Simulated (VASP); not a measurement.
# MgSi6O16 (a cell with a defect) in VASP: notebook

The runs below take MgSi6O16 (a cell with a defect) through single point, with PBE0, PBE.

Everything below comes from runs of VASP 6.6.1. Logs are shortened: lines on timing, memory, paths and dates and some standing lists are left out, and cuts for length are marked.

## 1. The cell of the first run

The cell holds a defect, 23 atoms: a = 8.726 Å, b = 8.726 Å, c = 7.186 Å, α = 65.69°, β = 65.69°, γ = 48.63°.

## 2. Single point, PBE0

POSCAR reads:

```
MgSi6O16
1.0
    0.0000000000      5.0813926900      7.0944098900
    5.0813926900      0.0000000000      7.0944098900
    5.0813926900      5.0813926900      0.0000000000
Si Mg O
6 1 16
Direct
    0.2152499200      0.2820071600      0.4784497300
    0.7315014400      0.7936574900      0.9545288900
    0.5525831900      0.1835440400      0.6477160200
    0.4197505800      0.8451861200      0.4084728700
    0.8956476500      0.3545701300      0.9163465300
    0.0047053100      0.0167217900      0.3057729500
    0.4268828800      0.5411749700     -0.1141931500
    0.0758769100      0.2497072100      0.7159236800
    0.5721769800      0.7819208200      0.1828168300
    0.4779898600      0.3287001000      0.7889823900
    1.0470316200      0.8413151000      0.2187600500
    0.3745490400      0.3083492400      0.5107797800
    0.8772381200      0.8459185100      0.9339604400
    0.1870936800      0.9141815900      0.4219698100
    0.6893976700      0.3758238200      0.9683217100
    0.0091588900      0.2012578100      0.1201878100
    0.5033418000      0.6678607500      0.6041815200
    0.3858106400      0.0499431100      0.4148330700
    0.8580545500      0.5726117700      0.8827805200
    0.2581918000      0.7507269100      1.0768776300
    0.7784923200      0.1121638300      0.4696500400
    0.0827009200      0.4539980300      0.3111170700
    0.5717507800      0.9684826000      0.7839715900
```

INCAR.step1 reads:

```
PREC = Accurate ; ENCUT = 520
EDIFF = 1E-5 ; ISMEAR = -1
SIGMA = 0.01 ; LREAL = False
LASPH = True ; NELM = 120
ALGO = Normal ; ISIF = 2
LWAVE = True ; LCHARG = False
NBANDS = 78 ; GGA = PE
NELECT = 126.0 ; GGA_COMPAT = False
```

INCAR.step2 reads:

```
PREC = Accurate ; ENCUT = 520
EDIFF = 1E-6 ; ISMEAR = -1
SIGMA = 0.01 ; LREAL = False
LASPH = True ; NELM = 120
ALGO = Normal ; ISIF = 2
LWAVE = False ; LCHARG = False
GGA = PE ; LHFCALC = True
AEXX = 0.25 ; PRECFOCK = Fast
NBANDS = 78 ; ISTART = 1
NELECT = 126.0 ; GGA_COMPAT = False
```

KPOINTS reads:

```
Automatic mesh
0
Gamma
  1 1 1
```

Potentials or basis: VASP PAW PBE potentials, release 64 (Si, Mg, O).

On the command line:

```sh
$ cat potpaw_PBE.64/Si/POTCAR potpaw_PBE.64/Mg/POTCAR potpaw_PBE.64/O/POTCAR > POTCAR
$ cp INCAR.step1 INCAR
$ mpirun -np 1 vasp_gam > vasp.out
$ cp INCAR.step2 INCAR
$ mpirun -np 1 vasp_gam > vasp.out
```

OUTCAR:

```text
PREC = Accurate
   ENCUT = 520
   EDIFF = 1E-6
   ISMEAR = -1
   LREAL = False
   LASPH = True
   NELM = 120
   ISIF = 2
   GGA = PE
   LHFCALC = True
   AEXX = 0.25
   PRECFOCK = Fast
   ISTART = 1
   NELECT = 126.0

 ion  position               nearest neighbor table
   1  0.215  0.282  0.478-  22 1.55  18 1.66  12 1.66   8 1.68   3 3.10   4 3.13
   2  0.732  0.794  0.955-  13 1.55  19 1.66   9 1.68  23 1.68   3 2.92
   3  0.553  0.184  0.648-  10 1.58  12 1.65  23 1.65  21 1.69   2 2.92   1 3.10
   4  0.420  0.845  0.408-  17 1.57  18 1.62   9 1.64  14 1.66   1 3.13   7 3.36
   5  0.896  0.355  0.916-  15 1.57  19 1.63   8 1.64  16 1.66   6 3.02   7 3.33
   6  0.005  0.017  0.306-  14 1.62  16 1.63  21 1.64  11 1.65  20 2.52   5 3.02
   7  0.427  0.541  0.886-  15 1.93  17 1.95  10 1.96  20 2.06   5 3.33   4 3.36
   8  0.076  0.250  0.716-   5 1.64   1 1.68
   9  0.572  0.782  0.183-   4 1.64   2 1.68
  10  0.478  0.329  0.789-   3 1.58   7 1.96
  11  0.047  0.841  0.219-  20 1.50   6 1.65
  12  0.375  0.308  0.511-   3 1.65   1 1.66
  13  0.877  0.846  0.934-   2 1.55
  14  0.187  0.914  0.422-   6 1.62   4 1.66
  15  0.689  0.376  0.968-   5 1.57   7 1.93
  16  0.009  0.201  0.120-   6 1.63   5 1.66
  17  0.503  0.668  0.604-   4 1.57   7 1.95
  18  0.386  0.050  0.415-   4 1.62   1 1.66
  19  0.858  0.573  0.883-   5 1.63   2 1.66
  20  0.258  0.751  0.077-  11 1.50   7 2.06   6 2.52
  21  0.778  0.112  0.470-   6 1.64   3 1.69
  22  0.083  0.454  0.311-   1 1.55
  23  0.572  0.968  0.784-   3 1.65   2 1.68

  LATTYP: Found a body centered tetragonal cell.
 ALAT       =     7.1861744579
 C/A-ratio  =     1.9744608015

  Lattice vectors:

 A1 = (  -5.0813926900,   0.0000000000,   7.0944098900)
 A2 = (   5.0813926900,   0.0000000000,   7.0944098900)
 A3 = (   0.0000000000,   5.0813926900,  -7.0944098900)

Analysis of symmetry for initial positions (statically):
=====================================================================
 Subroutine PRICEL returns:
 Original cell was already a primitive cell.

 Routine SETGRP: Setting up the symmetry group for a
 body centered tetragonal supercell.

 Subroutine GETGRP returns: Found  1 space group operations
 (whereof  1 operations were pure point group operations)
 out of a pool of 16 trial point group operations.

The static configuration has the point symmetry C_1 .

Analysis of symmetry for dynamics (positions and initial velocities):
=====================================================================
 Subroutine PRICEL returns:
 Original cell was already a primitive cell.

 Routine SETGRP: Setting up the symmetry group for a
 body centered tetragonal supercell.

 Subroutine GETGRP returns: Found  1 space group operations
 (whereof  1 operations were pure point group operations)
[... 139 lines left out ...]
     AMIX     =   0.40;   BMIX     =  1.00
     AMIX_MAG =   1.60;   BMIX_MAG =  1.00
  volume/ion in A,a.u.               =      15.93       107.49
  Fermi-wavevector in a.u.,A,eV,Ry     =   1.146994  2.167504 17.899755  1.315595
  Thomas-Fermi vector in A             =   2.283676
   LORBIT       =      0    0 simple, 1 ext, 2 COOP (PROOUT), +10 PAW based schemes
   GGA     = PE    functional components
   LHFCALC =     T    Hartree Fock is set to
   PRECFOCK=fast      Normal, Fast or Accurate (Low or Medium for compatibility)
   ENCUT4O =  -1.0   cutoff for four orbital integrals eV
   NKREDX  =     1    reduce k-point grid by
   NKREDY  =     1    reduce k-point grid by
   NKREDZ  =     1    reduce k-point grid by
   AEXX    =    0.2500 exact exchange contribution
   HFSCREEN=    0.0000 screening length (either q_TF or 0.3 A-1)
   HFSCREENC=   0.0000 screening length for correlation (either q_TF or 0.3 A-1)
   ENCUTFOCK=  -1.0 apply spherical cutoff to Coloumb kernel
   IVDW    =     0    specifies the selected vdW correction
   LEPSILON=     F    determine dielectric tensor
   LRPA    =     F    only Hartree local field effects (RPA)
 non-spin polarized calculation
  energy-cutoff  :      520.00
  volume of cell :      366.36
 maximum number of plane-waves:      4932
 NGX is ok and might be reduce to    70
  NGX = 36; NGY = 36; NGZ = 28

 number of electron     125.9999995 magnetization

 Free energy of the ion-electron system (eV)
  ---------------------------------------------------
  ext. energy  EPLUGINS =         0.00000000
  ---------------------------------------------------
  free energy    TOTEN  =      -215.35869047 eV

  energy without entropy =     -215.35869047  energy(sigma->0) =     -215.35869047

 E-fermi :  -0.7007     XC(G=0):  -6.4095

 val. band max:       -1.0150961462   @ k =   0.0000   0.0000   0.0000
 cond. band min:       5.1259173586   @ k =   0.0000   0.0000   0.0000
 fundamental gap:      6.1410135048
 Fermi energy:        -0.7007075668

 k-point     1 :       0.0000    0.0000    0.0000
  band No.  band energies     occupation
      1     -23.8555      2.00000
      2     -23.2601      2.00000
      3     -22.7813      2.00000
      4     -22.7363      2.00000
      5     -22.6387      2.00000
      6     -22.4717      2.00000
[... 67 lines left out ...]
     74       9.4110      0.00000
     75       9.4798      0.00000
 [bands above 75 left out]

------------------------ aborting loop because EDIFF is reached ----------------------------------------

  FORCE on cell =-STRESS in cart. coord.  units (eV):
  Direction    XX          YY          ZZ          XY          YZ          ZX
  --------------------------------------------------------------------------------------
  -------------------------------------------------------------------------------------
  Total        3.4114819     20.3145287     14.1304599      0.4322980     -1.9336988      8.3744206
  in kB       14.9190739     88.8393852     61.7952495      1.8905230     -8.4564411     36.6229701
  external PRESSURE =      55.1845695 kB  Pullay stress =       0.0000000 kB

 VOLUME and BASIS-vectors are now :
 -----------------------------------------------------------------------------
  energy-cutoff  :      520.00
  volume of cell :      366.36
      direct lattice vectors                 reciprocal lattice vectors
     0.000000000  5.081392690  7.094409890    -0.098398221  0.098398221  0.070478025
     5.081392690  0.000000000  7.094409890     0.098398221 -0.098398221  0.070478025
     5.081392690  5.081392690  0.000000000     0.098398221  0.098398221 -0.070478025

 POSITION                                       TOTAL-FORCE (eV/Angst)
 -----------------------------------------------------------------------------------
      3.86418      3.52496      3.52775        -0.058714     -0.000557      0.037080
      8.88322      8.56738     10.82010        -0.082726     -0.012905     -0.022009
      4.22396      6.09919      5.22239         0.011966     -0.079991      0.021927
      6.37033      4.20853      8.97398         0.031484      0.067364     -0.017081
      6.45803      9.20745      8.86956         0.032774      0.047030      0.007167
      1.63872      1.57766      0.15201        -0.002864      0.035718     -0.039272
[... 15 lines left out ...]
      3.88785      2.00114      3.80756        -0.017491      0.640878     -0.141248
      8.90491      6.88896     10.92705         0.135335      0.274561      0.440265
 -----------------------------------------------------------------------------------
    total drift:                               -0.000910     -0.000150      0.000609

  FREE ENERGIE OF THE ION-ELECTRON SYSTEM (eV)
  ---------------------------------------------------
  free  energy   TOTEN  =      -215.3586904708 eV

  energy  without entropy=     -215.3586904708  energy(sigma->0) =     -215.35869047
```

OUTCAR.step1:

```text
PREC = Accurate
   ENCUT = 520
   EDIFF = 1E-5
   ISMEAR = -1
   LREAL = False
   LASPH = True
[... 344 lines left out ...]
      1.63872      1.57766      0.15201         0.066527      0.020735     -0.003109
[... 15 lines left out ...]
      3.88785      2.00114      3.80756         0.001978     -0.148032      0.020965
      8.90491      6.88896     10.92705        -0.004896      0.006958     -0.018579
 -----------------------------------------------------------------------------------
    total drift:                                0.000072     -0.000050     -0.000701

  FREE ENERGIE OF THE ION-ELECTRON SYSTEM (eV)
  ---------------------------------------------------
  free  energy   TOTEN  =      -161.5405196909 eV

  energy  without entropy=     -161.5405196909  energy(sigma->0) =     -161.54051969
```

OSZICAR.step1:

```text
N       E                     dE             d eps       ncg     rms          rms(c)
DAV:   1     0.119193581547E+04    0.11919E+04   -0.73746E+04   164   0.155E+03
DAV:   2    -0.863548394294E+02   -0.12783E+04   -0.12477E+04   202   0.368E+02
DAV:   3    -0.190257432537E+03   -0.10390E+03   -0.10336E+03   176   0.117E+02
DAV:   4    -0.192310718887E+03   -0.20533E+01   -0.20460E+01   192   0.175E+01
DAV:   5    -0.192349199623E+03   -0.38481E-01   -0.38440E-01   184   0.234E+00    0.390E+01
DAV:   6    -0.161788500026E+03    0.30561E+02   -0.13131E+02   176   0.391E+01    0.177E+01
DAV:   7    -0.161645041904E+03    0.14346E+00   -0.43161E+00   184   0.755E+00    0.734E+00
DAV:   8    -0.161497778912E+03    0.14726E+00   -0.62933E-01   192   0.350E+00    0.262E+00
DAV:   9    -0.161515512846E+03   -0.17734E-01   -0.12708E-01   184   0.190E+00    0.627E-01
DAV:  10    -0.161534263095E+03   -0.18750E-01   -0.38744E-02   184   0.803E-01    0.354E-01
DAV:  11    -0.161538266641E+03   -0.40035E-02   -0.58016E-03   192   0.392E-01    0.155E-01
DAV:  12    -0.161540277563E+03   -0.20109E-02   -0.19771E-03   168   0.188E-01    0.610E-02
DAV:  13    -0.161540470739E+03   -0.19318E-03   -0.48228E-04   200   0.103E-01    0.231E-02
DAV:  14    -0.161540507090E+03   -0.36351E-04   -0.57571E-05   176   0.350E-02    0.113E-02
DAV:  15    -0.161540517986E+03   -0.10896E-04   -0.17673E-05   112   0.210E-02    0.554E-03
DAV:  16    -0.161540519691E+03   -0.17049E-05   -0.43533E-06   128   0.909E-03
   1 F= -.16154052E+03 E0= -.16154052E+03  d E =-.199051E-14
```

Wall time 4.4 min (1 thread of Intel Xeon (Emerald Rapids), shared host); peak memory 0.67 GiB.

What came out:

```yaml
Free_energy: -215.3587 eV
Largest_force: 0.789 eV/Å
```

Forces in eV/Å, atoms in the order of the input:
```
Si  -0.059 -0.001  0.037
Si  -0.083 -0.013 -0.022
Si   0.012 -0.080  0.022
Si   0.031  0.067 -0.017
Si   0.033  0.047  0.007
Si  -0.003  0.036 -0.039
Mg  -0.151  0.059  0.105
O    0.167 -0.129  0.237
O    0.129 -0.011  0.188
O   -0.407 -0.103 -0.105
O   -0.067  0.241  0.748
O   -0.076  0.206 -0.330
O   -0.070 -0.318 -0.578
O   -0.176 -0.170  0.202
O   -0.092  0.157  0.464
O   -0.093 -0.203 -0.398
O    0.056 -0.452  0.108
O    0.139 -0.149 -0.283
O    0.168  0.028 -0.233
O    0.433 -0.160 -0.373
O   -0.009  0.033 -0.039
O   -0.017  0.641 -0.141
O    0.135  0.275  0.440
```

Levels at points of the mesh, in eV from the Fermi level:
| k point | band 59 | band 60 | band 61 | band 62 | band 63 | band 64 | band 65 | band 66 | band 67 | band 68 |
| --- | --- | --- | --- | --- | --- | --- | --- | --- | --- | --- |
| (0.00, 0.00, 0.00) | -0.89 | -0.84 | -0.73 | -0.66 | -0.31 | 5.83 | 6.56 | 8.73 | 9.12 | 9.25 |

Caveat: the k points lie up to 0.98 Å⁻¹ apart, too coarse for converged energies, forces and pressures; the cell carries a net charge on a neutralising background, which shifts energy and pressure; the cell is charged against a uniform background, so pressure and absolute levels hang on convention; the PAW data sets were made with another functional, which shifts forces and pressure a little.

(Continued in part 2 of 2.)
